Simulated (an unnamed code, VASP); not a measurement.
# Mg in VASP and in the unnamed code

The input INCAR:

```
SYSTEM = Mg
  PREC = Accurate
  ENCUT = 600
  EDIFF = 1E-6
  ISMEAR = 0
  SIGMA = 0.1
  LREAL = .False.
  LASPH = .True.
  NELM = 100
  ALGO = Fast
  ISIF = 3
  LWAVE = .False.
  LCHARG = .False.
  GGA = PE
  IBRION = 2
  NSW = 90
  EDIFFG = -0.025
```

File KPOINTS:

```
regular mesh
0
Gamma
  12 12 12
  0 0 0
```

The input POSCAR:

```
Mg
1.0
   -2.2244813400      2.2244813400      4.2379768352
    2.2244813400     -2.2244813400      4.2379768352
    2.2244813400      2.2244813400     -4.2379768352
Mg
3
Direct
    0.5000000000      0.5000000000      0.0000000000
    0.2500000000      0.7500000000      0.5000000000
    0.7500000000      0.2500000000      0.5000000000
```

Input for the unnamed code:

```yaml
crystal:
  lattice:
    - [-2.22448134, 2.22448134, 4.2379768352]
    - [2.22448134, -2.22448134, 4.2379768352]
    - [2.22448134, 2.22448134, -4.2379768352]
  atoms:
    - { symbol: Mg, position: [0.5, 0.5, 0.0] }
    - { symbol: Mg, position: [0.25, 0.75, 0.5] }
    - { symbol: Mg, position: [0.75, 0.25, 0.5] }
basis:
  ecutwfc: 420
kpoints:
  mp_grid: { grid: [12, 12, 12] }
hamiltonian:
  xc: pbe
scf:
  occupations: { method: gaussian, width: 0.1 }
output:
  forces: true
  stress: true
  eigenvalues: true
relax:
  adjacent_minimum: "off"
  f_tol: 0.025
  max_steps: 70
  cell: { stress_tol: 0.12 }
```

Alike in both runs: task relaxation of cell and atoms; functional PBE; k mesh 12 × 12 × 12; occupations gaussian, width 0.1 eV; no spin polarisation.

|  | VASP | unnamed code |
| --- | --- | --- |
| version | VASP 6.6.1 | unnamed code |
| potentials or method | VASP PAW PBE potentials, release 64 (Mg), cutoff 600 eV | scalar-relativistic, plane waves, PAW |
| valence electrons in the cell | 6 | 30 |

VASP gave:

* gap on the k mesh at the Fermi level, each at its own relaxed structure (eV): none
* relaxed volume (Å³/atom): 27.90
* relaxed length of the cell vector where the two differ most in proportion (Å): 5.352

Problem. Estimate the unnamed code's values.

Solution. gap on the k mesh at the Fermi level, each at its own relaxed structure (eV): none; relaxed volume (Å³/atom): 27.97; relaxed length of the cell vector where the two differ most in proportion (Å): 5.362.

A gap of «none» marks a metal or a gap that the smearing closes. VASP's potentials hold 6 valence electrons a cell and the unnamed code's 30, so a difference there can come from the potentials and not from the codes.

Cost of the runs:

|  | VASP | unnamed code |
| --- | --- | --- |
| wall time | not given | 49 s |
| run on | 1 core | 2 threads |
| processor | Intel Xeon Platinum 8559C (Emerald Rapids) | Arm Neoverse V1 |
| launch command | `mpirun -np 1 vasp_std > vasp.out` | `dft run input.yaml --threads 2 --pin off --max-ram 5120MiB --backend cpu --events-out ev --progress --plain --runs-dir out` |

Each run was timed once on a host shared with other jobs, which can slow it. The unnamed code's time covers its whole relaxation, of 7 steps. The unnamed code was a development build.
